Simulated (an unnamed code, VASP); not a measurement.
## C3N: VASP beside the unnamed code

```
CELL_PARAMETERS angstrom
-1.41567 -2.45201 0.00000
-4.24701 2.45201 0.00000
0.00000 0.00000 -4.97822
ATOMIC_POSITIONS crystal
C 0.00000 0.66667 0.59103
C 0.50000 0.16667 0.59103
C 0.00000 0.66667 0.90897
C 0.50000 0.16667 0.90897
C 0.00000 0.33333 0.09103
C 0.50000 0.83333 0.09103
N 0.00000 0.33333 0.40897
N 0.50000 0.83333 0.40897
```

Alike in both runs: task relaxation of cell and atoms; functional PBE; dispersion D3(BJ); k mesh 8 × 4 × 4; occupations gaussian, width 0.02 eV; no spin polarisation.

```csv
,VASP,unnamed code
version,VASP 6.6.1,unnamed code
potentials or method,"VASP PAW PBE potentials, release 64 (C, N)","scalar-relativistic, plane waves, PAW"
plane-wave cutoff (eV),600,420
valence electrons in the cell,34,34
```

|  | VASP | unnamed code | unnamed code less VASP |
| --- | --- | --- | --- |
| gap on the k mesh at the Fermi level, each at its own relaxed structure (eV) | none | none | - |
| relaxed volume (Å³/atom) | 7.91 | 8.33 | +0.425 |
| relaxed length of the cell vector where the two differ most in proportion (Å) | 6.202 | 6.536 | +0.3337 |

A gap of «none» marks a metal or a gap that the smearing closes. One of these differences is far larger than is usual between the two programs; its cause wasn't traced. The unnamed code's warnings: dispersion switch in reach.

Cost of the runs:

- unnamed code: 137 s of wall time on 1 thread of an Intel Xeon 6975P-C (Granite Rapids), started by `dft run input.yaml --threads 1 --pin off --max-ram 2560MiB --backend cpu --events-out ev --progress --plain --runs-dir out`.

Each run was timed once on a host shared with other jobs, which can slow it. The unnamed code's time covers its whole relaxation, of 32 steps. The unnamed code was a development build.
